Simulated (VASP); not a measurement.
Crystal: CdAg3.

```
CELL_PARAMETERS angstrom
-2.07683 2.07683 4.17407
2.07683 -2.07683 4.17407
2.07683 2.07683 -4.17407
ATOMIC_POSITIONS crystal
Cd 0.00000 0.00000 0.00000
Ag 0.75000 0.25000 0.50000
Ag 0.25000 0.75000 0.50000
Ag 0.50000 0.50000 0.00000
```

Base run:

```yaml
Program: VASP 6.6.1
Functional: PBEsol
Potentials_or_basis: VASP PAW PBE potentials, release 64 (Cd, Ag)
Cutoff: 520 eV
k_mesh: 8 × 8 × 8
Occupations: methfessel-paxton, width 0.05 eV
Spin: no spin polarisation
```

Its results: band gap on the k mesh zero (an odd number of electrons rules out a gap without spin polarisation); pressure -3.7 GPa.

Problem. The run is repeated on the same cell with these changes: functional from PBEsol to LDA; potentials or basis from VASP PAW PBE potentials, release 64 (Cd, Ag) to VASP PAW LDA potentials, release 64 (Cd, Ag). What comes out?

Solution. Band gap on the k mesh zero (an odd number of electrons rules out a gap without spin polarisation); pressure -7.6 GPa.

Caveats: the cell stands under tension; the PAW data sets were made with another functional, which shifts forces and pressure a little (at least some runs).

Wall times with 4 atoms in the input: LDA single point, 3.1 min; PBEsol single point, 3.4 min. They ran on one MPI rank of AMD EPYC 7R43 (Zen 3). Launch command: `mpirun -np 1 vasp_std > vasp.out`. Each time covers all that its run computed. The hosts were shared with other jobs, which can slow a run.
